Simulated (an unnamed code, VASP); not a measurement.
## Ba2SeO in VASP and in the unnamed code

The input INCAR:

```
SYSTEM = Ba2SeO
PREC = Accurate
ENCUT = 520
EDIFF = 1E-6
ISMEAR = 0
SIGMA = 0.01
LREAL = .FALSE.
LASPH = .TRUE.
NELM = 60
ALGO = Normal
ISIF = 2
LWAVE = .FALSE.
LCHARG = .TRUE.
GGA = PE
LELF = .TRUE.
LVHAR = .TRUE.
NBANDS = 24
```

The input KPOINTS:

```
Automatic mesh
0
G
  6 6 6
  0 0 0
```

The input POSCAR:

```
Ba2SeO
1.0
    2.1191758559      1.2235067509      7.0839051561
   -2.1191758559      1.2235067509      7.0839051561
    0.0000000000     -2.4470135018      7.0839051561
O Se Ba
1 1 2
Direct
    1.0000000000      0.0000000000      0.0000000000
    0.5000000000      0.5000000000      0.5000000000
    0.2630828632      0.2630828632      0.2630828632
    0.7369171368      0.7369171368      0.7369171368
```

Input for the unnamed code:

```yaml
crystal:
  lattice:
    - [2.1191758559, 1.2235067509, 7.0839051561]
    - [-2.1191758559, 1.2235067509, 7.0839051561]
    - [0.0, -2.4470135018, 7.0839051561]
  atoms:
    - { symbol: O, position: [1.0, 0.0, 0.0] }
    - { symbol: Se, position: [0.5, 0.5, 0.5] }
    - { symbol: Ba, position: [0.2630828632, 0.2630828632, 0.2630828632] }
    - { symbol: Ba, position: [0.7369171368, 0.7369171368, 0.7369171368] }
kpoints:
  mp_grid: { grid: [6, 6, 6] }
hamiltonian:
  xc: pbe
scf:
  occupations: { method: fixed }
  n_extra_bands: 5
output:
  forces: true
  stress: true
  eigenvalues: true
```

Alike in both runs: task single point; functional PBE; k mesh 6 × 6 × 6; no spin polarisation.

|  | VASP | unnamed code |
| --- | --- | --- |
| version | VASP 6.6.1 | unnamed code |
| potentials or method | VASP PAW PBE potentials, release 64 (O, Se, Ba_sv) | plane waves, PAW |
| plane-wave cutoff (eV) | 520 | 420 |
| occupations | gaussian, width 0.01 eV | fixed |
| valence electrons in the cell | 32 | 42 |

VASP gave:

```
gap on the k mesh at the Fermi level (eV)                     : 1.64
pressure (GPa)                                                : 2.5
traceless stress, the component that is largest in VASP (GPa) : 0.07
rms of the force components (eV/Å)                            : 0.020
```

Q: Estimate the unnamed code's values.

A: gap on the k mesh at the Fermi level (eV): 1.75; pressure (GPa): 1.6; traceless stress, the component that is largest in VASP (GPa): 0.07; rms of the force components (eV/Å): 0.030.

Atom by atom the forces differ by 0.010 eV/Å (rms over components). VASP's potentials hold 32 valence electrons a cell and the unnamed code's 42, so a difference there can come from the potentials and not from the codes.

Neither program's run includes spin-orbit coupling.

How long it took:

- unnamed code: 3.4 s of wall time on 2 threads of an Arm Neoverse V1, started by `dft run input.yaml --threads 2 --pin off --max-ram 2764MiB --backend cpu --events-out ev --progress --plain --runs-dir out`.

Each run was timed once on a shared host, so it is rough. A run may also have computed things that aren't shown. The unnamed code was a development build.
